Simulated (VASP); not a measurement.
# ScAlN2 (C2/m) in VASP: single point with PBEsol

Aim: the single point of ScAlN2 with PBEsol.

Program: VASP 6.6.1. These are calculated values, not measurements. Logs are shortened: lines on timing, memory, paths and dates and some standing lists are left out, and cuts for length are marked.

### 1 The cell of the first run

Symmetry: C2/m, No. 12, monoclinic system. Conventional cell: a = 10.491 Å, b = 3.467 Å, c = 6.167 Å, α = 90.00°, β = 125.27°, γ = 90.00°. Within 2.7 Å of Sc (site symmetry m) lie 5 N at 2.05 to 2.19 Å. Within 2.6 Å of Al (site symmetry m) lie 5 N at 1.96 to 2.15 Å. N (site symmetry m) has 3 Al at 1.99 to 2.08 Å and 2 Sc at 2.13 to 2.16 Å within 2.6 Å. N (site symmetry m) has 2 Al at 1.96 to 2.15 Å and 3 Sc at 2.05 to 2.19 Å within 2.6 Å.

### 2 Single point, PBEsol (atoms displaced along a vibrational mode)

INCAR reads:

```
SYSTEM = ScAlN2
  ALGO = Normal
  EDIFF = 1E-6
  ENCUT = 600
  GGA = PS
  GGA_COMPAT = .FALSE.
  ISIF = 2
  ISMEAR = 0
  LASPH = .TRUE.
  LCHARG = .FALSE.
  LREAL = .FALSE.
  LWAVE = .FALSE.
  NBANDS = 34
  NELM = 120
  PREC = Accurate
  SIGMA = 0.01
```

KPOINTS reads:

```
k-points
0
G
  12 8 12
  0 0 0
```

POSCAR reads:

```
ScAlN2
1.0
   -3.4666797591      0.0000000000      0.0000000000
    0.0000000000      6.1671125810      0.0345883560
    1.7333398795     -3.1140703905     -4.3002037884
Sc Al N
2 2 4
Direct
    0.0264895726      0.3578093022      0.0529791452
    0.7825104814      0.4511908619      0.5650209628
    0.5328816877      0.8691686178      0.0657633754
    0.2761185855      0.9398316137      0.5522371711
    0.7748786317      0.0984263665      0.5497572633
    0.2818675863      0.6278799823      0.5637351727
    0.5271321573      0.1811195727      0.0542643147
    0.0341212975      0.7105736830      0.0682425950
```

Potentials or basis: VASP PAW PBE potentials, release 64 (Sc_sv, Al, N).

Started as:

```bash
cat potpaw_PBE.64/Sc_sv/POTCAR potpaw_PBE.64/Al/POTCAR potpaw_PBE.64/N/POTCAR > POTCAR
mpirun -np 1 vasp_std > vasp.out
```

OUTCAR:

```text
SYSTEM = ScAlN2
   EDIFF = 1E-6
   ENCUT = 600
   GGA = PS
   ISIF = 2
   ISMEAR = 0
   LASPH = .TRUE.
   LREAL = .FALSE.
   NELM = 120
   PREC = Accurate

 ion  position               nearest neighbor table
   1  0.026  0.358  0.053-   7 2.05   7 2.05   8 2.13   5 2.16   6 2.19   4 2.94   4 2.94   4 2.94
                             2 2.97   2 2.98   2 2.98
   2  0.783  0.451  0.565-   6 2.05   6 2.05   5 2.13   8 2.16   7 2.19   3 2.94   3 2.94   3 2.94
                             1 2.97   1 2.98   1 2.98
   3  0.533  0.869  0.066-   7 1.96   8 1.99   8 1.99   5 2.08   6 2.15   4 2.92   4 2.92   2 2.94
                             2 2.94   2 2.94   4 3.00
   4  0.276  0.940  0.552-   6 1.96   5 1.99   5 1.99   8 2.08   7 2.15   3 2.92   3 2.92   1 2.94
                             1 2.94   1 2.94   3 3.00
   5  0.775  0.098  0.550-   4 1.99   4 1.99   3 2.08   2 2.13   1 2.16
   6  0.282  0.628  0.564-   4 1.96   2 2.05   2 2.05   3 2.15   1 2.19
   7  0.527  0.181  0.054-   3 1.96   1 2.05   1 2.05   4 2.15   2 2.19
   8  0.034  0.711  0.068-   3 1.99   3 1.99   4 2.08   1 2.13   2 2.16

  LATTYP: Found a base centered monoclinic cell.
 ALAT       =    10.4912423734
 B/A-ratio  =     0.3304355801
 C/A-ratio  =     0.5878435895
 COS(beta)  =    -0.5774474873

  Lattice vectors:

 A1 = (  -1.7333398796,   3.0530421905,  -4.2656154324)
 A2 = (   1.7333398795,   3.0530421905,  -4.2656154324)
 A3 = (   0.0000000000,  -6.1671125810,  -0.0345883560)

Analysis of symmetry for initial positions (statically):
=====================================================================
 Subroutine PRICEL returns:
 Original cell was already a primitive cell.

 Routine SETGRP: Setting up the symmetry group for a
 base centered monoclinic supercell.

 Subroutine GETGRP returns: Found  4 space group operations
 (whereof  2 operations were pure point group operations)
 out of a pool of  4 trial point group operations.

The static configuration has the point symmetry C_1h.
 The point group associated with its full space group is C_2h.

Analysis of symmetry for dynamics (positions and initial velocities):
=====================================================================
 Subroutine PRICEL returns:
 Original cell was already a primitive cell.

 Routine SETGRP: Setting up the symmetry group for a
 base centered monoclinic supercell.

 Subroutine GETGRP returns: Found  4 space group operations
 (whereof  2 operations were pure point group operations)
 out of a pool of  4 trial point group operations.

The dynamic configuration has the point symmetry C_1h.
 The point group associated with its full space group is C_2h.

 Subroutine INISYM returns: Found  4 space group operations
 (whereof  2 operations are pure point group operations),
 and found     1 'primitive' translations

----------------------------------------------------------------------------------------

                                     Primitive cell

  volume of cell :      91.5624

  direct lattice vectors                    reciprocal lattice vectors
    -3.466679759  0.000000000  0.000000000    -0.288460449  0.000654782 -0.116747731
     0.000000000  6.167112581  0.034588356     0.000000000  0.162811698 -0.117903038
     1.733339879 -3.114070390 -4.300203788     0.000000000  0.001309563 -0.233495462

  length of vectors
     3.466679759  6.167209575  5.585127945     0.311191086  0.201019341  0.233499135

  position of ions in fractional coordinates (direct lattice)
     0.026489573  0.357809302  0.052979145
     0.782510481  0.451190862  0.565020963
     0.532881688  0.869168618  0.065763375
     0.276118586  0.939831614  0.552237171
     0.774878632  0.098426367  0.549757263
     0.281867586  0.627879982  0.563735173
     0.527132157  0.181119573  0.054264315
     0.034121298  0.710573683  0.068242595

  ion indices of the primitive-cell ions
   primitive index   ion index
                 1           1
                 2           2
                 3           3
                 4           4
                 5           5
                 6           6
                 7           7
                 8           8

----------------------------------------------------------------------------------------

 KPOINTS: k-points

Automatic generation of k-mesh.
 Grid dimensions read from file:
 generate k-points for:   12    8   12

 Generating k-lattice:

  Cartesian coordinates                     Fractional coordinates (reciprocal lattice)
    -0.024038371  0.000054565 -0.009728978     0.083333333  0.000000000 -0.000000000
     0.000000000  0.020351462 -0.014737880     0.000000000  0.125000000  0.000000000
     0.000000000  0.000109130 -0.019457955     0.000000000 -0.000000000  0.083333333

  Length of vectors
     0.025932591  0.025127418  0.019458261

  Shift w.r.t. Gamma in fractional coordinates (k-lattice)
     0.000000000  0.000000000  0.000000000

 Subroutine IBZKPT returns following result:
 ===========================================

 Found    320 irreducible k-points:

 Following reciprocal coordinates:
            Coordinates               Weight
  0.000000  0.000000  0.000000      1.000000
  0.083333  0.000000 -0.000000      4.000000
  0.166667  0.000000 -0.000000      4.000000
  0.250000  0.000000  0.000000      4.000000
  0.333333  0.000000  0.000000      4.000000
  0.416667  0.000000 -0.000000      4.000000
[... 16 lines left out ...]
  0.250000  0.250000 -0.000000      4.000000
  0.333333  0.250000  0.000000      4.000000
 [... further k-points ...]
   k-points           NKPTS =    320   k-points in BZ     NKDIM =    320   number of bands    NBANDS=     34
   number of dos      NEDOS =    301   number of ions     NIONS =      8
   total plane-waves  NPLWV =  67200
   dimension x,y,z NGX =    28 NGY =   50 NGZ =   48
   dimension x,y,z NGXF=    56 NGYF=  100 NGZF=   96
   ions per type =               2   2   4
   NGX,Y,Z   is equivalent  to a cutoff of  13.43, 13.48, 14.29 a.u.
   NGXF,Y,Z  is equivalent  to a cutoff of  26.86, 26.96, 28.58 a.u.
 SYSTEM =  ScAlN2
   PREC   = accura    normal or accurate (medium, high low for compatibility)
   ISTART =      0    job   : 0-new  1-cont  2-samecut
   ICHARG =      2    charge: 1-file 2-atom 10-const
   ISPIN  =      1    spin polarized calculation?
   LNONCOLLINEAR =      F non collinear calculations
   LSORBIT =      F    spin-orbit coupling
   LASPH  =      T    aspherical Exc in radial PAW
   ENCUT  =  600.0 eV  44.10 Ry    6.64 a.u.   6.92 12.32 11.15*2*pi/ulx,y,z
   NELM   =    120;   NELMIN=  2; NELMDL= -5     # of ELM steps
   EDIFF  = 0.1E-05   stopping-criterion for ELM
   LREAL  =      F    real-space projection
   EDIFFG = 0.1E-04   stopping-criterion for IOM
   NSW    =      0    number of steps for IOM
   IBRION =     -1    ionic relax: 0-MD 1-quasi-New 2-CG
   NFREE  =      0    steps in history (QN), initial steepest desc. (CG)
   ISIF   =      2    stress and relaxation
   ISYM   =      2    0-nonsym 1-usesym 2-fastsym
   POTIM  = 0.5000    time-step for ionic-motion
   TEBEG  =    0.0;   TEEND  =   0.0 temperature during run
   PSTRESS=    0.0 pullay stress
   NELECT =      48.0000    total number of electrons
   NUPDOWN=      -1.0000    fix difference up-down
   EMIN   =  10.00;   EMAX   =-10.00  energy-range for DOS
   EFERMI =   0.00;   METHOD = LEGACY
   ISMEAR =     0;   SIGMA  =   0.01  broadening in eV -4-tet -1-fermi 0-gaus
   EFERMI_NEDOS =   21; number of points for ismear=-14 and -15
   IALGO  =     38    algorithm
   IMIX   =      4    mixing-type and parameters
     AMIX     =   0.40;   BMIX     =  1.00
     AMIX_MAG =   1.60;   BMIX_MAG =  1.00
  volume/ion in A,a.u.               =      11.45        77.24
  Fermi-wavevector in a.u.,A,eV,Ry     =   1.320027  2.494490 23.707766  1.742472
  Thomas-Fermi vector in A             =   2.449883
   LORBIT       =      0    0 simple, 1 ext, 2 COOP (PROOUT), +10 PAW based schemes
   GGA     = PS    functional components
   LHFCALC =     F    Hartree Fock is set to
   AEXX    =    0.0000 exact exchange contribution
   IVDW    =     0    specifies the selected vdW correction
   LEPSILON=     F    determine dielectric tensor
   LRPA    =     F    only Hartree local field effects (RPA)
 non-spin polarized calculation
 Gauss-broadening in eV      SIGMA  =   0.01
  energy-cutoff  :      600.00
  volume of cell :       91.56
 maximum number of plane-waves:      3079
   NGX = 13   NGY = 25   NGZ = 23

 number of electron      48.0000001 magnetization

 Free energy of the ion-electron system (eV)
  ---------------------------------------------------
  ext. energy  EPLUGINS =         0.00000000
  ---------------------------------------------------
  free energy    TOTEN  =       -68.37364019 eV

  energy without entropy =      -68.37364019  energy(sigma->0) =      -68.37364019

 E-fermi :   6.0600     XC(G=0): -11.2857

 val. band max:        5.8665461772   @ k =   0.0000   0.0000   0.0000
 cond. band min:       7.3931431643   @ k =   0.3333   0.0000   0.3333
 fundamental gap:      1.5265969871
 Fermi energy:         6.0599866471

 k-point     1 :       0.0000    0.0000    0.0000
  band No.  band energies     occupation
      1     -41.7706      2.00000
      2     -41.6617      2.00000
      3     -20.9654      2.00000
      4     -20.7016      2.00000
      5     -20.6040      2.00000
      6     -20.5313      2.00000
[... 26 lines left out ...]
     33      12.2351      0.00000
     34      12.5379      0.00000

 k-point     2 :       0.0833    0.0000   -0.0000
  band No.  band energies     occupation
      1     -41.7680      2.00000
      2     -41.6623      2.00000
      3     -20.9605      2.00000
      4     -20.7044      2.00000
      5     -20.6150      2.00000
      6     -20.5322      2.00000
[... 26 lines left out ...]
     33      12.0732      0.00000
     34      12.5904      0.00000

 k-point     3 :       0.1667    0.0000   -0.0000
  band No.  band energies     occupation
      1     -41.7606      2.00000
      2     -41.6645      2.00000
      3     -20.9484      2.00000
      4     -20.7244      2.00000
      5     -20.6321      2.00000
      6     -20.5409      2.00000
[... 26 lines left out ...]
     33      12.1162      0.00000
     34      12.2651      0.00000

 k-point     4 :       0.2500    0.0000    0.0000
  band No.  band energies     occupation
      1     -41.7496      2.00000
      2     -41.6683      2.00000
      3     -20.9362      2.00000
      4     -20.7733      2.00000
      5     -20.6344      2.00000
      6     -20.5719      2.00000
[... 26 lines left out ...]
     33      11.9104      0.00000
     34      12.3212      0.00000

 k-point     5 :       0.3333    0.0000    0.0000
  band No.  band energies     occupation
      1     -41.7368      2.00000
      2     -41.6738      2.00000
      3     -20.9318      2.00000
      4     -20.8311      2.00000
      5     -20.6322      2.00000
      6     -20.5924      2.00000
[... 621 lines left out ...]
 k-point    22 :       0.1667    0.2500    0.0000
  band No.  band energies     occupation
      1     -41.7605      2.00000
      2     -41.6645      2.00000
      3     -20.9486      2.00000
      4     -20.7299      2.00000
      5     -20.6347      2.00000
      6     -20.5394      2.00000
[... 26 lines left out ...]
     33      12.0962      0.00000
     34      12.5982      0.00000

 k-point    23 :       0.2500    0.2500   -0.0000
  band No.  band energies     occupation
      1     -41.7495      2.00000
      2     -41.6683      2.00000
      3     -20.9363      2.00000
      4     -20.7765      2.00000
      5     -20.6384      2.00000
      6     -20.5708      2.00000
[... 26 lines left out ...]
     33      11.8223      0.00000
     34      12.6119      0.00000

 k-point    24 :       0.3333    0.2500    0.0000
  band No.  band energies     occupation
      1     -41.7367      2.00000
      2     -41.6739      2.00000
      3     -20.9316      2.00000
      4     -20.8330      2.00000
      5     -20.6355      2.00000
      6     -20.5919      2.00000
[... 26 lines left out ...]
     33      11.9497      0.00000
     34      12.4487      0.00000

 [... further k-points ...]
[... 5 lines left out ...]
  --------------------------------------------------------------------------------------
  -------------------------------------------------------------------------------------
  Total        0.9607530     -0.0294158      0.3921631      0.0000000      0.1291845      0.0000000
  in kB       16.8114495     -0.5147242      6.8621498      0.0000000      2.2604959      0.0000000
  external PRESSURE =       7.7196250 kB  Pullay stress =       0.0000000 kB

 VOLUME and BASIS-vectors are now :
 -----------------------------------------------------------------------------
  energy-cutoff  :      600.00
  volume of cell :       91.56
      direct lattice vectors                 reciprocal lattice vectors
    -3.466679759  0.000000000  0.000000000    -0.288460449  0.000654782 -0.116747731
     0.000000000  6.167112581  0.034588356     0.000000000  0.162811698 -0.117903038
     1.733339879 -3.114070390 -4.300203788     0.000000000  0.001309563 -0.233495462

 POSITION                                       TOTAL-FORCE (eV/Angst)
 -----------------------------------------------------------------------------------
     -0.00000      2.04167     -0.21545         0.000000      0.143800      0.094313
     -1.73334      1.02303     -2.41410        -0.000000     -0.143800     -0.094313
     -1.73334      5.15547     -0.25273        -0.000000      0.149791     -0.067261
      0.00000      4.07634     -2.34223         0.000000     -0.149791      0.067261
     -1.73334     -1.10498     -2.36066         0.000000     -0.531140      0.451942
      0.00000      2.11670     -2.40246        -0.000000      0.831536     -0.347063
     -1.73334      0.94800     -0.22708         0.000000     -0.831536      0.347063
     -0.00000      4.16968     -0.26888        -0.000000      0.531140     -0.451942
 -----------------------------------------------------------------------------------
    total drift:                                0.000001      0.001221     -0.002604

  FREE ENERGIE OF THE ION-ELECTRON SYSTEM (eV)
  ---------------------------------------------------
  free  energy   TOTEN  =       -68.3736401927 eV

  energy  without entropy=      -68.3736401927  energy(sigma->0) =      -68.37364019
```

Run time: 39 min. Hardware: 1 thread of Intel Xeon 8259CL, shared host; peak memory 1 GiB.

What came out:

| Property | Result |
| --- | --- |
| Free energy | -68.3736 eV |
| Pressure | 0.8 GPa |
| Largest force | 0.901 eV/Å |
| Band gap on the k mesh | 1.53 eV (least direct gap 2.53 eV) |

Forces in eV/Å, atoms in the order of the input:
```
Sc   0.000  0.144  0.094
Sc   0.000 -0.144 -0.094
Al   0.000  0.150 -0.067
Al   0.000 -0.150  0.067
N    0.000 -0.531  0.452
N    0.000  0.832 -0.347
N    0.000 -0.832  0.347
N    0.000  0.531 -0.452
```

Caveat: the cell differs from its parent crystal (atoms displaced along a vibrational mode); the PAW data sets were made with another functional, which shifts forces and pressure a little.
